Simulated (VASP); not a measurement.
# TaS2 in VASP: notebook

TaS2 is run at these levels: PBE, LDA; tasks: single point.

Everything below comes from runs of VASP 6.6.1. Logs are shortened: lines on timing, memory, paths and dates and some standing lists are left out, and cuts for length are marked.

## 1. The cell of the first run

The cell holds a slab with vacuum, 3 atoms: a = 3.374 Å, b = 3.374 Å, c = 30.054 Å, α = 90.00°, β = 90.00°, γ = 120.00°.

## 2. Single point, PBE

The input, INCAR:

```
  PREC = Accurate
  ENCUT = 400
  EDIFF = 1E-6
  ISMEAR = 0
  SIGMA = 0.05
  LREAL = F
  LASPH = T
  NELM = 120
  ALGO = Normal
  ISIF = 2
  LWAVE = F
  LCHARG = T
  LDIPOL = T
  IDIPOL = 3
  DIPOL = 0.5 0.5 0.437
  GGA = PE
  LELF = T
  LVHAR = T
  LVACPOTAV = T
  NBANDS = 18
  GGA_COMPAT = F
  NELMDL = -8
```

The input, KPOINTS:

```
regular mesh
0
Gamma
  12 12 1
```

The input, POSCAR:

```
TaS2
1.0
    3.3735620647     -0.0000000003      0.0000000000
   -1.6867810321      2.9215904494      0.0000000000
    0.0000000000      0.0000000000     30.0544336785
Ta S
1 2
Direct
    0.0000000000      0.0000000000      0.4367813741
    0.3333333333      0.6666666667      0.3850991232
    0.3333333333      0.6666666667      0.4884636251
```

Potentials or basis: VASP PAW PBE potentials, release 64 (Ta_pv, S).

The run is started by

```
$ cat potpaw_PBE.64/Ta_pv/POTCAR potpaw_PBE.64/S/POTCAR > POTCAR
$ mpirun -np 1 vasp_std > vasp.out
```

OUTCAR:

```text
PREC = Accurate
   ENCUT = 400
   EDIFF = 1E-6
   ISMEAR = 0
   LREAL = F
   LASPH = T
   NELM = 120
   ISIF = 2
   GGA = PE
   NELMDL = -8

 ion  position               nearest neighbor table
   1  0.000  0.000  0.437-   2 2.49   2 2.49   2 2.49   3 2.49   3 2.49   3 2.49
   2  0.333  0.667  0.385-   1 2.49   1 2.49   1 2.49
   3  0.333  0.667  0.488-   1 2.49   1 2.49   1 2.49

  LATTYP: Found a hexagonal cell.
 ALAT       =     3.3735620647
 C/A-ratio  =     8.9088130297

  Lattice vectors:

 A1 = (   3.3735620647,  -0.0000000003,   0.0000000000)
 A2 = (  -1.6867810321,   2.9215904494,   0.0000000000)
 A3 = (   0.0000000000,   0.0000000000,  30.0544336785)

Analysis of symmetry for initial positions (statically):
=====================================================================
 Subroutine PRICEL returns:
 Original cell was already a primitive cell.

 Routine SETGRP: Setting up the symmetry group for a
 hexagonal supercell.

 Subroutine GETGRP returns: Found 12 space group operations
 (whereof  6 operations were pure point group operations)
 out of a pool of 24 trial point group operations.

The static configuration has the point symmetry C_3v.
 The point group associated with its full space group is D_3h.

Analysis of symmetry for dynamics (positions and initial velocities):
=====================================================================
 Subroutine PRICEL returns:
 Original cell was already a primitive cell.

 Routine SETGRP: Setting up the symmetry group for a
 hexagonal supercell.

 Subroutine GETGRP returns: Found 12 space group operations
 (whereof  6 operations were pure point group operations)
 out of a pool of 24 trial point group operations.

The dynamic configuration has the point symmetry C_3v.
 The point group associated with its full space group is D_3h.

 Subroutine INISYM returns: Found 12 space group operations
 (whereof  6 operations are pure point group operations),
 and found     1 'primitive' translations

----------------------------------------------------------------------------------------

                                     Primitive cell

  volume of cell :     296.2215

  direct lattice vectors                    reciprocal lattice vectors
     3.373562065 -0.000000000  0.000000000     0.296422589  0.171139661  0.000000000
[... 85 lines left out ...]
   NSW    =      0    number of steps for IOM
   IBRION =     -1    ionic relax: 0-MD 1-quasi-New 2-CG
   NFREE  =      0    steps in history (QN), initial steepest desc. (CG)
   ISIF   =      2    stress and relaxation
   ISYM   =      2    0-nonsym 1-usesym 2-fastsym
   POTIM  = 0.5000    time-step for ionic-motion
   TEBEG  =    0.0;   TEEND  =   0.0 temperature during run
   PSTRESS=    0.0 pullay stress
   NELECT =      23.0000    total number of electrons
   NUPDOWN=      -1.0000    fix difference up-down
   EMIN   =  10.00;   EMAX   =-10.00  energy-range for DOS
   EFERMI =   0.00;   METHOD = LEGACY
   ISMEAR =     0;   SIGMA  =   0.05  broadening in eV -4-tet -1-fermi 0-gaus
   EFERMI_NEDOS =   21; number of points for ismear=-14 and -15
   IALGO  =     38    algorithm
   IMIX   =      4    mixing-type and parameters
     AMIX     =   0.40;   BMIX     =  1.00
     AMIX_MAG =   1.60;   BMIX_MAG =  1.00
  volume/ion in A,a.u.               =      98.74       666.33
  Fermi-wavevector in a.u.,A,eV,Ry     =   0.698412  1.319808  6.636647  0.487780
  Thomas-Fermi vector in A             =   1.782009
   LORBIT       =      0    0 simple, 1 ext, 2 COOP (PROOUT), +10 PAW based schemes
   GGA     = PE    functional components
   LHFCALC =     F    Hartree Fock is set to
   AEXX    =    0.0000 exact exchange contribution
   IVDW    =     0    specifies the selected vdW correction
   LEPSILON=     F    determine dielectric tensor
   LRPA    =     F    only Hartree local field effects (RPA)
 non-spin polarized calculation
 Gauss-broadening in eV      SIGMA  =   0.05
  energy-cutoff  :      400.00
  volume of cell :      296.22
 maximum number of plane-waves:      5475
 NGX is ok and might be reduce to    24
   NGX = 11   NGY = 11   NGZ = 99

 dipolmoment           0.000000      0.000000     -0.000008 electrons x Angstroem

 number of electron      23.0000005 magnetization

 dipolmoment           0.000000      0.000000      0.000002 electrons x Angstroem

 Free energy of the ion-electron system (eV)
  ---------------------------------------------------
  ext. energy  EPLUGINS =         0.00000000
  ---------------------------------------------------
  free energy    TOTEN  =       -23.20812118 eV

  energy without entropy =      -23.20503274  energy(sigma->0) =      -23.20657696

 E-fermi :  -3.8406     XC(G=0):  -2.4382

 val. band max:       -3.8805223952   @ k =   0.1667   0.1667   0.0000
 cond. band min:      -3.8193363400   @ k =   0.3333   0.1667   0.0000
 fundamental gap:      0.0611860553
 Fermi energy:        -3.8405547625

 k-point     1 :       0.0000    0.0000    0.0000
  band No.  band energies     occupation
      1     -38.4731      2.00000
      2     -38.3868      2.00000
      3     -38.3868      2.00000
      4     -17.7770      2.00000
      5     -16.2263      2.00000
      6      -9.3139      2.00000
[... 376 lines left out ...]
      5     -15.6729      2.00000
      6      -8.6970      2.00000
[... 10 lines left out ...]
     17       3.1717      0.00000
     18       3.2490      0.00000

------------------------ aborting loop because EDIFF is reached ----------------------------------------

  FORCE on cell =-STRESS in cart. coord.  units (eV):
  Direction    XX          YY          ZZ          XY          YZ          ZX
  --------------------------------------------------------------------------------------
  -------------------------------------------------------------------------------------
  Total       -0.9417084     -0.9417084     -0.0088571      0.0000000      0.0000000      0.0000000
  in kB       -5.0934311     -5.0934311     -0.0479055      0.0000000      0.0000000      0.0000000
  external PRESSURE =      -3.4115893 kB  Pullay stress =       0.0000000 kB

 VOLUME and BASIS-vectors are now :
 -----------------------------------------------------------------------------
  energy-cutoff  :      400.00
  volume of cell :      296.22
      direct lattice vectors                 reciprocal lattice vectors
     3.373562065 -0.000000000  0.000000000     0.296422589  0.171139661  0.000000000
    -1.686781032  2.921590449  0.000000000     0.000000000  0.342279323  0.000000000
     0.000000000  0.000000000 30.054433679     0.000000000  0.000000000  0.033272961

 POSITION                                       TOTAL-FORCE (eV/Angst)
 -----------------------------------------------------------------------------------
      0.00000      0.00000     13.12722         0.000000      0.000000      0.000000
     -0.00000      1.94773     11.57394        -0.000000     -0.000000     -0.004833
     -0.00000      1.94773     14.68050        -0.000000      0.000000      0.004833
 -----------------------------------------------------------------------------------
    total drift:                                0.000000     -0.000000     -0.000037

  FREE ENERGIE OF THE ION-ELECTRON SYSTEM (eV)
  ---------------------------------------------------
  free  energy   TOTEN  =       -23.2081211786 eV

  energy  without entropy=      -23.2050327395  energy(sigma->0) =      -23.20657696

 vacuum level on the upper side and lower side of the slab         2.093         2.093
```

OSZICAR:

```text
N       E                     dE             d eps       ncg     rms          rms(c)
DAV:   1     0.123066839424E+03    0.12307E+03   -0.89442E+03   844   0.739E+02
DAV:   2    -0.107253529159E+02   -0.13379E+03   -0.13128E+03   946   0.174E+02
DAV:   3    -0.246692190541E+02   -0.13944E+02   -0.13859E+02   996   0.574E+01
[... 17 lines left out ...]
DAV:  21    -0.232080997132E+02   -0.15944E-04   -0.80344E-07   766   0.306E-03    0.211E-03
DAV:  22    -0.232081141526E+02   -0.14439E-04   -0.55845E-07   628   0.260E-03    0.774E-04
DAV:  23    -0.232081161357E+02   -0.19831E-05   -0.31579E-08   600   0.804E-04    0.517E-04
DAV:  24    -0.232081203652E+02   -0.42295E-05   -0.13679E-07   700   0.108E-03    0.263E-04
DAV:  25    -0.232081211786E+02   -0.81339E-06   -0.11817E-08   500   0.451E-04
   1 F= -.23208121E+02 E0= -.23206577E+02  d E =-.308844E-02
```

Wall time 95 s (1 thread of Intel Xeon 8481C, shared host); peak memory 0.35 GiB.

Results:

| Quantity | Value |
| --- | --- |
| Free energy | -23.2081 eV |
| Largest force | 0.005 eV/Å |
| Band gap on the k mesh | zero (an odd number of electrons rules out a gap without spin polarisation) |

Forces on the atoms (eV/Å):
```
Ta   0.000  0.000  0.000
S    0.000  0.000 -0.005
S    0.000  0.000  0.005
```

Caveat: spin-orbit coupling is left out, which moves the levels of the heavy elements; an odd number of electrons without spin polarisation forces a metal; a magnetic or distorted state may lie lower.

## 3. Single point, LDA

This run uses another cell than the first one.

The input, INCAR:

```
PREC = Accurate ; ENCUT = 400
EDIFF = 1E-6 ; ISMEAR = 0
SIGMA = 0.05 ; LREAL = False
LASPH = True ; NELM = 120
ALGO = Normal ; ISIF = 2
LWAVE = False ; LCHARG = False
LDIPOL = True ; IDIPOL = 3
DIPOL = 0.5 0.5 0.500 ; GGA = CA
NBANDS = 18 ; GGA_COMPAT = False
NELMDL = -8
```

KPOINTS is that of step 2.

The input, POSCAR:

```
TaS2
1.0
    3.3401604600      0.0000000000      0.0000000000
   -1.6700802300      2.8926638110      0.0000000000
    0.0000000000      0.0000000000     26.2544336820
Ta S
1 2
Direct
    0.0000000000      0.0000000000      0.5000000000
    0.3333333333      0.6666666667      0.4404440241
    0.3333333333      0.6666666667      0.5595559759
```

Potentials or basis: VASP PAW LDA potentials, release 64 (Ta_pv, S).

The run is started by

```
$ cat potpaw_LDA.64/Ta_pv/POTCAR potpaw_LDA.64/S/POTCAR > POTCAR
$ mpirun -np 1 vasp_std > vasp.out
```

OUTCAR:

```text
PREC = Accurate
   ENCUT = 400
   EDIFF = 1E-6
   ISMEAR = 0
   LREAL = False
   LASPH = True
   NELM = 120
   ISIF = 2
   GGA = CA
   NELMDL = -8

 ion  position               nearest neighbor table
   1  0.000  0.000  0.500-   2 2.48   3 2.48   2 2.48   3 2.48   2 2.48   3 2.48
   2  0.333  0.667  0.440-   1 2.48   1 2.48   1 2.48
   3  0.333  0.667  0.560-   1 2.48   1 2.48   1 2.48

  LATTYP: Found a hexagonal cell.
 ALAT       =     3.3401604600
 C/A-ratio  =     7.8602312663

  Lattice vectors:

 A1 = (   3.3401604600,   0.0000000000,   0.0000000000)
 A2 = (  -1.6700802300,   2.8926638110,   0.0000000000)
 A3 = (   0.0000000000,   0.0000000000,  26.2544336820)

Analysis of symmetry for initial positions (statically):
=====================================================================
 Subroutine PRICEL returns:
 Original cell was already a primitive cell.

 Routine SETGRP: Setting up the symmetry group for a
 hexagonal supercell.

 Subroutine GETGRP returns: Found 12 space group operations
 (whereof 12 operations were pure point group operations)
 out of a pool of 24 trial point group operations.

The static configuration has the point symmetry D_3h.

Analysis of symmetry for dynamics (positions and initial velocities):
[... 169 lines left out ...]
      1     -38.0709      2.00000
      2     -37.9615      2.00000
      3     -37.9615      2.00000
      4     -17.5924      2.00000
      5     -16.0290      2.00000
      6      -9.2216      2.00000
[... 376 lines left out ...]
      5     -15.4235      2.00000
      6      -8.6169      2.00000
[... 10 lines left out ...]
     17       3.2671      0.00000
     18       3.4691      0.00000

------------------------ aborting loop because EDIFF is reached ----------------------------------------

 vacuum level on the upper side and lower side of the slab       (xc-potential included)        -0.008        -0.008

  FORCE on cell =-STRESS in cart. coord.  units (eV):
  Direction    XX          YY          ZZ          XY          YZ          ZX
  --------------------------------------------------------------------------------------
  -------------------------------------------------------------------------------------
  Total       -2.4857966     -2.4857966     -1.8463892      0.0000000      0.0000000      0.0000000
  in kB      -15.7003098    -15.7003098    -11.6618081      0.0000000      0.0000000      0.0000000
  external PRESSURE =     -14.3541425 kB  Pullay stress =       0.0000000 kB

 VOLUME and BASIS-vectors are now :
 -----------------------------------------------------------------------------
  energy-cutoff  :      400.00
  volume of cell :      253.67
      direct lattice vectors                 reciprocal lattice vectors
     3.340160460  0.000000000  0.000000000     0.299386814  0.172851058  0.000000000
    -1.670080230  2.892663811  0.000000000     0.000000000  0.345702116  0.000000000
     0.000000000  0.000000000 26.254433682     0.000000000  0.000000000  0.038088805

 POSITION                                       TOTAL-FORCE (eV/Angst)
 -----------------------------------------------------------------------------------
      0.00000      0.00000     13.12722         0.000000     -0.000000     -0.000000
     -0.00000      1.92844     11.56361        -0.000000     -0.000000      0.582951
     -0.00000      1.92844     14.69083         0.000000      0.000000     -0.582951
 -----------------------------------------------------------------------------------
    total drift:                                0.000000     -0.000000     -0.000000

  FREE ENERGIE OF THE ION-ELECTRON SYSTEM (eV)
  ---------------------------------------------------
  free  energy   TOTEN  =       -25.3598761600 eV

  energy  without entropy=      -25.3572680683  energy(sigma->0) =      -25.35857211

 vacuum level on the upper side and lower side of the slab         2.445         2.445
```

OSZICAR:

```text
N       E                     dE             d eps       ncg     rms          rms(c)
DAV:   1     0.117800590755E+03    0.11780E+03   -0.90756E+03   844   0.753E+02
DAV:   2    -0.136466600582E+02   -0.13145E+03   -0.12840E+03   916   0.181E+02
DAV:   3    -0.267835142101E+02   -0.13137E+02   -0.13040E+02   972   0.565E+01
[... 18 lines left out ...]
DAV:  22    -0.253598634740E+02   -0.14873E-04   -0.39878E-07   678   0.261E-03    0.122E-03
DAV:  23    -0.253598713883E+02   -0.79143E-05   -0.22656E-07   702   0.176E-03    0.230E-03
DAV:  24    -0.253598745213E+02   -0.31330E-05   -0.73470E-08   628   0.104E-03    0.519E-04
DAV:  25    -0.253598756126E+02   -0.10913E-05   -0.23930E-08   512   0.579E-04    0.179E-04
DAV:  26    -0.253598761600E+02   -0.54735E-06   -0.10989E-08   484   0.379E-04
   1 F= -.25359876E+02 E0= -.25358572E+02  d E =-.260809E-02
```

It took 90 s on 1 thread of Intel Xeon 8481C, shared host; peak memory 0.27 GiB.

Results:

```
Free energy            : -25.3599 eV
Largest force          : 0.583 eV/Å
Band gap on the k mesh : zero (an odd number of electrons rules out a gap without spin polarisation)
```

Forces on the atoms (eV/Å):
```
Ta   0.000  0.000  0.000
S    0.000  0.000  0.583
S    0.000  0.000 -0.583
```

Caveat: spin-orbit coupling is left out, which moves the levels of the heavy elements; an odd number of electrons without spin polarisation forces a metal; a magnetic or distorted state may lie lower.

The gap in the log of VASP goes by the Fermi energy; the results here count the filled bands.